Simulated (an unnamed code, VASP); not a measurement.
Two plane-wave programs on Rh

File POSCAR:

```
Rh
1.0
    2.6490496710      0.0000000000      0.0000000000
   -1.3245248355      2.2941443109      0.0000000000
    0.0000000000      0.0000000000      4.2956343300
Rh
2
Direct
    0.6666666667      0.3333333333      0.7500000000
    0.3333333333      0.6666666667      0.2500000000
```

The input INCAR.step1:

```
SYSTEM = Rh
ALGO = Normal ; EDIFF = 1E-4
ENCUT = 520 ; GGA = PE
ISMEAR = 0 ; LASPH = .True.
LCHARG = .False. ; LREAL = .False.
LWAVE = .True. ; NBANDS = 22
NELM = 100 ; PREC = Accurate
SIGMA = 0.15
```

The input INCAR.step2:

```
SYSTEM = Rh
ALGO = Normal ; EDIFF = 1E-7
ENCUT = 520 ; ISIF = 2
ISMEAR = 0 ; ISTART = 1
LASPH = .True. ; LCHARG = .False.
LMIXTAU = .True. ; LREAL = .False.
LWAVE = .False. ; METAGGA = R2SCAN
NBANDS = 22 ; NELM = 100
PREC = Accurate ; SIGMA = 0.15
```

The input KPOINTS:

```
k-points
0
Gamma
  18 18 12
  0 0 0
```

Input for the unnamed code:

```yaml
crystal:
  lattice:
    - [2.649049671, 0.0, 0.0]
    - [-1.3245248355, 2.2941443109, 0.0]
    - [0.0, 0.0, 4.29563433]
  atoms:
    - { symbol: Rh, position: [0.6666666667, 0.3333333333, 0.75] }
    - { symbol: Rh, position: [0.3333333333, 0.6666666667, 0.25] }
basis:
  ecutwfc: 500
kpoints:
  mp_grid: { grid: [18, 18, 12] }
hamiltonian:
  xc: r2scan
scf:
  occupations: { method: gaussian, width: 0.15 }
output:
  forces: true
  stress: true
  eigenvalues: true
```

Change from the starting cell: strain -0.030 along x and y, -0.030 along z, atoms carried along.

Alike in both runs: task single point; functional r2SCAN; k mesh 18 × 18 × 12; occupations gaussian, width 0.15 eV; no spin polarisation.

|  | VASP | unnamed code |
| --- | --- | --- |
| version | VASP 6.6.1 | unnamed code |
| potentials or method | VASP PAW PBE potentials, release 64 (Rh_pv) | scalar-relativistic, plane waves, PAW |
| plane-wave cutoff (eV) | 520 | 500 |
| valence electrons in the cell | 30 | 34 |

The unnamed code gave:

- gap on the k mesh at the Fermi level (eV): none
- pressure (GPa): 17.0
- traceless stress, the component that is largest in VASP (GPa): -1.15

Question: Estimate VASP's values.

Answer: gap on the k mesh at the Fermi level (eV): none; pressure (GPa): 18.6; traceless stress, the component that is largest in VASP (GPa): -1.13.

VASP's potentials were made for PBE, not for r2SCAN. A gap of «none» marks a metal or a gap that the smearing closes. VASP's potentials hold 30 valence electrons a cell and the unnamed code's 34, so a difference there can come from the potentials and not from the codes.

Cost of the runs:

|  | unnamed code | VASP |
| --- | --- | --- |
| wall time | 11 s | not given |
| run on | 1 thread | 1 core |
| processor | Intel Xeon Platinum 8488C (Sapphire Rapids) | AMD EPYC 7R43 (Zen 3) |
| launch command | `dft run input.yaml --threads 1 --pin off --max-ram 2560MiB --backend cpu --events-out ev --progress --plain --runs-dir out` | `mpirun -np 1 vasp_std > vasp.out` |

Each run was timed once on a host shared with other jobs, which can slow it. A run may also have computed things that aren't shown. The unnamed code was a development build.
